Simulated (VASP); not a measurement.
Input of a VASP 6.6.1 run:

File INCAR:

```
SYSTEM = HfPtSe2S2
ALGO = Normal
DIPOL = 0.5 0.5 0.503
EDIFF = 1E-7
EDIFFG = -0.006
ENCUT = 450
GGA = PE
GGA_COMPAT = .False.
IBRION = 2
IDIPOL = 3
ISIF = 2
ISMEAR = 0
IVDW = 12
LASPH = .True.
LCHARG = .False.
LDIPOL = .True.
LREAL = .False.
LWAVE = .False.
NELM = 120
NELMDL = -8
NELMIN = 4
NSW = 90
PREC = Accurate
SIGMA = 0.04
```

The input KPOINTS:

```
k-points
0
Gamma
  12 12 1
  0 0 0
```

File POSCAR:

```
HfPtSe2S2
1.0
    3.6178544676      0.0000000000      0.0000000000
   -1.8089272338      3.1331538605      0.0000000000
    0.0000000000      0.0000000000     23.7000000000
S Hf Se Pt
2 1 2 1
Selective dynamics
Direct
    0.3333330000      0.6666670000      0.3164556962  F F T
    0.6666670000      0.3333330000      0.4379746835  T T T
    0.0000000000      0.0000000000      0.3772151899  T T T
    0.0000000000      0.0000000000      0.5729957806  F F T
    0.3333330000      0.6666670000      0.6835443038  T T T
    0.6666670000      0.3333330000      0.6282700422  T T T
```

Potentials or basis: VASP PAW PBE potentials, release 64 (S, Hf_pv, Se, Pt).

Run with:

```console
$ cat potpaw_PBE.64/S/POTCAR potpaw_PBE.64/Hf_pv/POTCAR potpaw_PBE.64/Se/POTCAR potpaw_PBE.64/Pt/POTCAR > POTCAR
$ mpirun -np 1 vasp_std > vasp.out
```

(1) Predict the band gap on the k mesh.

(2) Predict the dispersion energy per atom.

(3) Predict the energy gained by relaxing.

## Answers

(1) 0.39 eV (least direct gap 1.15 eV).

(2) -0.326 eV.

(3) 10.3 meV/atom.

Caveat: spin-orbit coupling is left out, which moves the levels of the heavy elements.

Cost: the PBE+D3(BJ) relaxation behind this (6 atoms in its input) took 70 min on one MPI rank of Intel Xeon 8259CL. The host was shared with other jobs.
